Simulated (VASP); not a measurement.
# BN (Cm) in VASP: notebook

The runs below take BN through single point, with PBE.

Program: VASP 6.6.1. These are calculated values, not measurements. Logs are shortened: lines on timing, memory, paths and dates and some standing lists are left out, and cuts for length are marked.

## Step 1: The cell of the first run

It takes space group Cm (No. 8, monoclinic). The conventional cell has a = 4.424 Å, b = 2.554 Å, c = 12.729 Å, α = 90.00°, β = 94.98°, γ = 90.00°. Within 2.1 Å of B (site symmetry m) lie 4 N at 1.57 to 1.58 Å. B (site symmetry m) has 4 N at 1.57 to 1.58 Å within 2.1 Å. Within 2.1 Å of B (site symmetry m) lie 4 N at 1.57 to 1.58 Å. B (site symmetry m) has 4 N at 1.57 to 1.93 Å within 2.1 Å. Within 2.1 Å of B (site symmetry m) lie 4 N at 1.57 to 1.58 Å. Within 2.1 Å of B (site symmetry m) lie 4 N at 1.57 to 1.58 Å. Within 2.2 Å of N (site symmetry m) lie 4 B at 1.57 to 1.58 Å and 1 N at 2.15 Å. N (site symmetry m) has 4 B at 1.57 to 1.58 Å within 2.1 Å.

## Step 2: Single point, PBE (the part above a cut slid along it)

Contents of INCAR:

```
  ALGO = Normal
  EDIFF = 1E-7
  ENCUT = 520
  GGA = PE
  ISIF = 2
  ISMEAR = 0
  LASPH = T
  LCHARG = F
  LREAL = F
  LWAVE = F
  NBANDS = 36
  NELM = 80
  PREC = Accurate
  SIGMA = 0.05
```

Contents of KPOINTS:

```
k-points
0
Gamma
  10 10 2
```

Contents of POSCAR:

```
BN
1.0
   -2.5539396017      0.0000000000      0.0000000000
    1.2769698009     -2.2117765748      0.0000000000
   -0.9577273506      0.5529441437     12.6805650000
B N
6 6
Direct
    0.2760730000      0.7239270000      0.2290413333
    0.1927396667      0.8072603333      0.5623746667
    0.1094063333      0.8905936667      0.8957080000
    0.6510730000      0.3489270000      0.0623746667
    0.5677396667      0.4322603333      0.3957080000
    0.4844063333      0.5155936667      0.7290413333
    0.3072770000      0.6927230000      0.1042253333
    0.2239436667      0.7760563333      0.4375586667
    0.1406103333      0.8593896667      0.7708920000
    0.4322770000      0.5677230000      0.9375586667
    0.5989436667      0.4010563333      0.2708920000
    0.5156103333      0.4843896667      0.6042253333
```

Potentials or basis: VASP PAW PBE potentials, release 64 (B, N).

Run with:

```bash
$ cat potpaw_PBE.64/B/POTCAR potpaw_PBE.64/N/POTCAR > POTCAR
$ mpirun -np 1 vasp_std > vasp.out
```

OUTCAR:

```text
EDIFF = 1E-7
   ENCUT = 520
   GGA = PE
   ISIF = 2
   ISMEAR = 0
   LASPH = T
   LREAL = F
   NELM = 80
   PREC = Accurate

 ion  position               nearest neighbor table
   1  0.276  0.724  0.229-  11 1.57  11 1.57  11 1.57   7 1.58
   2  0.193  0.807  0.562-  12 1.57  12 1.57  12 1.57   8 1.58
   3  0.109  0.891  0.896-  10 1.57  10 1.57  10 1.57   9 1.58
   4  0.651  0.349  0.062-   7 1.57   7 1.57   7 1.57  10 1.93
   5  0.568  0.432  0.396-   8 1.57   8 1.57   8 1.57  11 1.58
   6  0.484  0.516  0.729-   9 1.57   9 1.57   9 1.57  12 1.58
   7  0.307  0.693  0.104-   4 1.57   4 1.57   4 1.57   1 1.58
   8  0.224  0.776  0.438-   5 1.57   5 1.57   5 1.57   2 1.58
   9  0.141  0.859  0.771-   6 1.57   6 1.57   6 1.57   3 1.58
  10  0.432  0.568  0.938-   3 1.57   3 1.57   3 1.57   4 1.93
  11  0.599  0.401  0.271-   1 1.57   1 1.57   1 1.57   5 1.58
  12  0.516  0.484  0.604-   2 1.57   2 1.57   2 1.57   6 1.58

  LATTYP: Found a base centered monoclinic cell.
 ALAT       =     4.4235531496
 B/A-ratio  =     0.5773502692
 C/A-ratio  =     2.8774824646
 COS(beta)  =    -0.0868815025

  Lattice vectors:

 A1 = (   1.2769698009,  -2.2117765748,   0.0000000000)
 A2 = (   2.5539396017,   0.0000000000,   0.0000000000)
 A3 = (  -0.9577273506,   0.5529441437,  12.6805650000)

Analysis of symmetry for initial positions (statically):
=====================================================================
 Subroutine PRICEL returns:
 Original cell was already a primitive cell.

 Routine SETGRP: Setting up the symmetry group for a
 base centered monoclinic supercell.

 Subroutine GETGRP returns: Found  2 space group operations
 (whereof  2 operations were pure point group operations)
 out of a pool of  4 trial point group operations.

The static configuration has the point symmetry C_1h.

Analysis of symmetry for dynamics (positions and initial velocities):
=====================================================================
 Subroutine PRICEL returns:
 Original cell was already a primitive cell.

 Routine SETGRP: Setting up the symmetry group for a
 base centered monoclinic supercell.

 Subroutine GETGRP returns: Found  2 space group operations
 (whereof  2 operations were pure point group operations)
 out of a pool of  4 trial point group operations.

[... 128 lines left out ...]
   POTIM  = 0.5000    time-step for ionic-motion
   TEBEG  =    0.0;   TEEND  =   0.0 temperature during run
   PSTRESS=    0.0 pullay stress
   NELECT =      48.0000    total number of electrons
   NUPDOWN=      -1.0000    fix difference up-down
   EMIN   =  10.00;   EMAX   =-10.00  energy-range for DOS
   EFERMI =   0.00;   METHOD = LEGACY
   ISMEAR =     0;   SIGMA  =   0.05  broadening in eV -4-tet -1-fermi 0-gaus
   EFERMI_NEDOS =   21; number of points for ismear=-14 and -15
   IALGO  =     38    algorithm
   IMIX   =      4    mixing-type and parameters
     AMIX     =   0.40;   BMIX     =  1.00
     AMIX_MAG =   1.60;   BMIX_MAG =  1.00
  volume/ion in A,a.u.               =       5.97        40.28
  Fermi-wavevector in a.u.,A,eV,Ry     =   1.432600  2.707222 27.923836  2.052344
  Thomas-Fermi vector in A             =   2.552210
   LORBIT       =      0    0 simple, 1 ext, 2 COOP (PROOUT), +10 PAW based schemes
   GGA     = PE    functional components
   LHFCALC =     F    Hartree Fock is set to
   AEXX    =    0.0000 exact exchange contribution
   IVDW    =     0    specifies the selected vdW correction
   LEPSILON=     F    determine dielectric tensor
   LRPA    =     F    only Hartree local field effects (RPA)
 non-spin polarized calculation
 Gauss-broadening in eV      SIGMA  =   0.05
  energy-cutoff  :      520.00
  volume of cell :       71.63
 maximum number of plane-waves:      1951
   NGX =  9   NGY =  9   NGZ = 47

 number of electron      47.9999992 magnetization

 Free energy of the ion-electron system (eV)
  ---------------------------------------------------
  ext. energy  EPLUGINS =         0.00000000
  ---------------------------------------------------
  free energy    TOTEN  =      -101.37457828 eV

  energy without entropy =     -101.37457828  energy(sigma->0) =     -101.37457828

 E-fermi :   8.1358     XC(G=0): -12.7932

 val. band max:        7.8717998118   @ k =   0.0000   0.0000   0.0000
 cond. band min:      10.5209019536   @ k =   0.5000   0.5000   0.5000
 fundamental gap:      2.6491021418
 Fermi energy:         8.1357911366

 k-point     1 :       0.0000    0.0000    0.0000
  band No.  band energies     occupation
      1     -12.9611      2.00000
      2     -12.2375      2.00000
      3     -12.0010      2.00000
      4     -10.4114      2.00000
      5     -10.1952      2.00000
      6      -8.5939      2.00000
[... 925 lines left out ...]
     35      20.3585      0.00000
     36      20.7996      0.00000

 [... further k-points ...]

------------------------ aborting loop because EDIFF is reached ----------------------------------------

  FORCE on cell =-STRESS in cart. coord.  units (eV):
  Direction    XX          YY          ZZ          XY          YZ          ZX
  --------------------------------------------------------------------------------------
  -------------------------------------------------------------------------------------
  Total       -2.7419097     -1.4427969      7.9583793      1.1250647     -3.8762450      6.7138539
  in kB      -61.3300408    -32.2719563    178.0101375     25.1650393    -86.7024401    150.1730444
  external PRESSURE =      28.1360468 kB  Pullay stress =       0.0000000 kB

 VOLUME and BASIS-vectors are now :
 -----------------------------------------------------------------------------
  energy-cutoff  :      520.00
  volume of cell :       71.63
      direct lattice vectors                 reciprocal lattice vectors
    -2.553939602  0.000000000  0.000000000    -0.391551938 -0.226062617 -0.019715210
     1.276969801 -2.211776575  0.000000000     0.000000000 -0.452125233  0.019715210
    -0.957727351  0.552944144 12.680565000     0.000000000  0.000000000  0.078860839

 POSITION                                       TOTAL-FORCE (eV/Angst)
 -----------------------------------------------------------------------------------
      0.00000     -1.47452      2.90437         0.284002     -0.163969      0.521381
     -0.00000     -1.47452      7.13123        -0.001043      0.000602      0.200249
      0.00000     -1.47452     11.35808         0.275807     -0.159238     -0.126395
     -1.27697     -0.73726      0.79095         2.077424     -1.199401      1.298619
     -1.27697     -0.73726      5.01780         0.013531     -0.007812      0.206388
     -1.27697     -0.73726      9.24466        -0.031046      0.017925      0.212330
      0.00000     -1.47452      1.32164         0.829728     -0.479043      1.684557
     -0.00000     -1.47452      5.54849         0.003227     -0.001863     -0.201026
      0.00000     -1.47452      9.77535        -0.178408      0.103004     -0.436742
     -1.27697     -0.73726     11.88877        -3.312719      1.912599     -2.952979
     -1.27697     -0.73726      3.43506         0.042403     -0.024482     -0.196167
     -1.27697     -0.73726      7.66192        -0.002905      0.001677     -0.210215
 -----------------------------------------------------------------------------------
    total drift:                               -0.000039      0.000023     -0.000047

  FREE ENERGIE OF THE ION-ELECTRON SYSTEM (eV)
  ---------------------------------------------------
  free  energy   TOTEN  =      -101.3745782813 eV

  energy  without entropy=     -101.3745782813  energy(sigma->0) =     -101.37457828
```

It took 2.7 min on 1 thread of Intel Xeon Platinum 8124M at 3.00GHz (Skylake/Cascade Lake), shared host; peak memory 0.25 GiB.

What came out:

| Property | Result |
| --- | --- |
| Free energy | -101.3746 eV |
| Pressure | 2.8 GPa |
| Largest force | 4.832 eV/Å |
| Band gap on the k mesh | 2.65 eV (least direct gap 3.56 eV) |

Forces on the atoms (eV/Å):
```
B    0.284 -0.164  0.521
B   -0.001  0.001  0.200
B    0.276 -0.159 -0.126
B    2.077 -1.199  1.299
B    0.014 -0.008  0.206
B   -0.031  0.018  0.212
N    0.830 -0.479  1.685
N    0.003 -0.002 -0.201
N   -0.178  0.103 -0.437
N   -3.313  1.913 -2.953
N    0.042 -0.024 -0.196
N   -0.003  0.002 -0.210
```

Caveat: the cell differs from its parent crystal (the part above a cut slid along it); the stress differs along the axes, from -6 to 18 GPa; forces of over 1 eV/Å act on the atoms, so gaps and moduli don't describe the material at rest. A k mesh can miss the band edges.

## Step 3: Single point, PBE (the part above a cut slid along it)

Contents of INCAR:

```
ALGO = Normal
EDIFF = 1E-6
ENCUT = 520
GGA = PE
ISIF = 2
ISMEAR = 0
LASPH = True
LCHARG = False
LREAL = False
LWAVE = False
NBANDS = 36
NELM = 60
PREC = Accurate
SIGMA = 0.05
```

KPOINTS is that of step 2.

Contents of POSCAR:

```
BN
1.0
   -2.5539396017      0.0000000000      0.0000000000
    1.2769698009     -2.2117765748      0.0000000000
   -1.5963399481      0.9216472987     12.6805650000
B N
6 6
Direct
    0.2378918097      0.7621081903      0.2290413333
    0.0989918097      0.9010081903      0.5623746667
   -0.0399081903      1.0399081903      0.8957080000
    0.6406751431      0.3593248569      0.0623746667
    0.5017751431      0.4982248569      0.3957080000
    0.3628751431      0.6371248569      0.7290413333
    0.2899026369      0.7100973631      0.1042253333
    0.1510026369      0.8489973631      0.4375586667
    0.0121026369      0.9878973631      0.7708920000
    0.2759859703      0.7240140297      0.9375586667
    0.5537859703      0.4462140297      0.2708920000
    0.4148859703      0.5851140297      0.6042253333
```

Potentials or basis: VASP PAW PBE potentials, release 64 (B, N).

Run with:

```bash
$ cat potpaw_PBE.64/B/POTCAR potpaw_PBE.64/N/POTCAR > POTCAR
$ mpirun -np 1 vasp_std > vasp.out
```

It took 2.5 min on 1 thread of Intel Xeon Platinum 8124M at 3.00GHz (Skylake/Cascade Lake), shared host; peak memory 0.25 GiB.

The run converged. Its results:

```
Free energy            : -101.1018 eV
Pressure               : 3.1 GPa
Largest force          : 4.020 eV/Å
Band gap on the k mesh : 2.35 eV (least direct gap 3.07 eV)
```

Forces in eV/Å, atoms in the order of the input:
```
B   -0.264  0.152  0.561
B    0.001  0.000  0.217
B   -0.435  0.251 -0.135
B   -0.606  0.350  1.428
B   -0.018  0.010  0.223
B    0.013 -0.008  0.235
N   -0.783  0.452  1.892
N   -0.003  0.002 -0.219
N    0.113 -0.065 -0.487
N    2.025 -1.169 -3.269
N   -0.044  0.025 -0.217
N    0.001 -0.001 -0.229
```

Stress tensor (GPa, compression positive):
```
-2.88 -3.89 -8.86
-3.89 -7.38  5.11
-8.86  5.11 19.66
```

Levels at points of the mesh, in eV from the valence-band top:
```
           k point  band 20  band 21  band 22  band 23  band 24  band 25  band 26  band 27  band 28  band 29
(0.00, 0.00, 0.00)    -0.76    -0.67    -0.28    -0.28    -0.02     6.31     7.55     7.65     8.26     8.30
(0.50, 0.00, 0.00)    -4.00    -3.77    -3.01    -2.52    -0.72     2.35     5.66     6.26     6.50     6.62
(0.50, 0.50, 0.00)    -3.91    -3.51    -3.28    -2.40    -2.06     4.04     5.26     6.25     6.40     6.60
(0.00, 0.00, 0.50)    -0.88    -0.85    -0.59    -0.23    -0.23     6.37     7.52     7.63     8.36     8.46
(0.50, 0.00, 0.50)    -3.90    -3.62    -3.26    -2.45    -0.78     2.41     5.70     6.32     6.47     6.66
(0.50, 0.50, 0.50)    -4.03    -3.65    -2.92    -2.51    -1.96     4.00     5.20     6.20     6.37     6.61
```

Caveat: the cell differs from its parent crystal (the part above a cut slid along it); the stress differs along the axes, from -7 to 20 GPa; forces of over 1 eV/Å act on the atoms, so gaps and moduli don't describe the material at rest.
